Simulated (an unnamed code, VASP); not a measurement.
In2BiP in VASP and in the unnamed code

Contents of INCAR:

```
  ALGO = Normal
  EDIFF = 1E-6
  ENCUT = 520
  GGA = PE
  ISIF = 2
  ISMEAR = -1
  LASPH = T
  LCHARG = T
  LELF = T
  LREAL = F
  LVHAR = T
  LWAVE = F
  NBANDS = 31
  NELM = 100
  PREC = Accurate
  SIGMA = 0.02
```

The input KPOINTS:

```
k-points
0
Gamma
  6 6 6
```

Contents of POSCAR:

```
In2BiP
1.0
    2.2019291336      1.2880287518      7.3660170113
   -2.2019291336      1.2880287518      7.3660170113
    0.0000000000     -2.5760575036      7.3660170113
P Bi In
1 1 2
Direct
   -0.0013760878     -0.0013760878     -0.0002758338
    0.5010839922      0.5010839922      0.5047090839
    0.6347195646      0.6347195646      0.6328466318
    0.1155725309      0.1155725309      0.1127201180
```

Input for the unnamed code:

```yaml
crystal:
  lattice:
    - [2.2019291336, 1.2880287518, 7.3660170113]
    - [-2.2019291336, 1.2880287518, 7.3660170113]
    - [0.0, -2.5760575036, 7.3660170113]
  atoms:
    - { symbol: P, position: [-0.0013760878, -0.0013760878, -0.0002758338] }
    - { symbol: Bi, position: [0.5010839922, 0.5010839922, 0.5047090839] }
    - { symbol: In, position: [0.6347195646, 0.6347195646, 0.6328466318] }
    - { symbol: In, position: [0.1155725309, 0.1155725309, 0.112720118] }
kpoints:
  mp_grid: { grid: [6, 6, 6] }
  band_path:
    path:
      - [0.0, 0.0, 0.0]
      - [-0.5, -0.5, -0.5]
      - [-0.5, -0.1870509018, -0.8129490982]
      - [-0.1870509018, 0.1870509018, -0.5]
      - [0.0, 0.0, -0.5]
      - [0.0, 0.3435254509, -0.3435254509]
      - [-0.3435254509, 0.0, -0.6564745491]
      - [-0.5, 0.0, -0.5]
      - [-0.5, -0.4687050902, -0.5312949098]
    npoints: 1
hamiltonian:
  xc: pbe
scf:
  occupations: { method: fermi_dirac, width: 0.02 }
  n_extra_bands: 5
output:
  forces: true
  stress: true
  eigenvalues: true
```

Change from the starting cell: uniaxial_x strain -1.3%.

Alike in both runs: task single point; functional PBE; k mesh 6 × 6 × 6; occupations fermi-dirac, width 0.02 eV; no spin polarisation.

```csv
,VASP,unnamed code
version,VASP 6.6.1,unnamed code
potentials or method,"VASP PAW PBE potentials, release 64 (P, Bi_d, In_d)","plane waves, PAW"
plane-wave cutoff (eV),520,420
valence electrons in the cell,46,46
```

|  | VASP | unnamed code | unnamed code less VASP |
| --- | --- | --- | --- |
| pressure (GPa) | 2.2 | 2.2 | +0.04 |
| traceless stress, the component that is largest in VASP (GPa) | 0.21 | 0.20 | -0.004 |
| rms of the force components (eV/Å) | 0.051 | 0.049 | -0.0012 |

Atom by atom the forces differ by 0.002 eV/Å (rms over components).

Neither program's run includes spin-orbit coupling.
